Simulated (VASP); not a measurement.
## NaHF2: single point with PBEsol

Crystal: NaHF2.

```
Na H F
1.0
     1.73700    1.00286    4.58333
    -1.73700    1.00286    4.58333
     0.00000   -2.00571    4.58333
Na H F
1 1 2
Direct
  0.00000 0.00000 0.00000
  0.50000 0.50000 0.50000
  0.41760 0.41760 0.41760
  0.58240 0.58240 0.58240
```

```
Program                : VASP 6.6.1
Task                   : single point
Functional             : PBEsol
Potentials or basis    : VASP PAW PBE potentials, release 64 (Na_sv, H, F)
Cutoff                 : 1130 eV
k mesh                 : 9 × 9 × 9
Occupations            : gaussian, width 0.02 eV
Spin                   : no spin polarisation
Dipole correction      : no
Further INCAR settings : ALGO = Normal; EDIFF = 1e-06; NBANDS = 20
```

- Pressure: 0.5 GPa
- Largest force: 0.326 eV/Å
- Band gap on the k mesh: 6.90 eV (least direct gap 7.06 eV)

Forces in eV/Å, atoms in the order of the input:
```
Na   0.000  0.000  0.000
H    0.000  0.000  0.000
F    0.000  0.000 -0.326
F    0.000  0.000  0.326
```

Stress tensor (GPa, compression positive):
```
-0.25  0.00  0.00
 0.00 -0.25  0.00
 0.00  0.00  1.98
```

Levels at points of the mesh, in eV from the valence-band top:
| k point | band 10 | band 11 | band 12 | band 13 | band 14 | band 15 |
| --- | --- | --- | --- | --- | --- | --- |
| (0.00, 0.00, 0.00) | -0.22 | -0.22 | -0.16 | 6.90 | 13.21 | 14.38 |

Run time: 6.1 min on 1 thread of AMD EPYC 7R13 Processor (Zen 3), on a shared host, peak memory 0.53 GiB.

Caveat: the PAW data sets were made with another functional, which shifts forces and pressure a little. A k mesh can miss the band edges.
